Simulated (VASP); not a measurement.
A run of VASP 6.6.1:

INCAR

```
  PREC = Accurate
  ENCUT = 510
  EDIFF = 1E-6
  ISMEAR = 0
  SIGMA = 0.15
  LREAL = False
  LASPH = True
  NELM = 120
  ALGO = Normal
  ISIF = 2
  LWAVE = False
  LCHARG = False
  GGA = CA
  NBANDS = 22
  GGA_COMPAT = False
```

KPOINTS

```
regular mesh
0
Gamma
  15 15 15
```

File POSCAR:

```
As
1.0
    1.8797494575      1.0852738553      3.4857700000
   -1.8797494575      1.0852738553      3.4857700000
    0.0000000000     -2.1705477106      3.4857700000
As
2
Direct
    0.2275400000      0.2275400000      0.2275400000
    0.7724600000      0.7724600000      0.7724600000
```

Potentials or basis: VASP PAW LDA potentials, release 64 (As_d).

Command:

```console
$ cat potpaw_LDA.64/As_d/POTCAR > POTCAR
$ mpirun -np 1 vasp_std > vasp.out
```

Hardware: 1 thread of Intel(R) Xeon(R) Platinum 8488C (Sapphire Rapids), on a shared host.

Problem. Estimate the wall time of this run.

Solution. It took 2.4 min on 1 thread of Intel(R) Xeon(R) Platinum 8488C (Sapphire Rapids), with other jobs on the host, peak memory 0.33 GiB. Counts: scf iterations 10, k points 344.
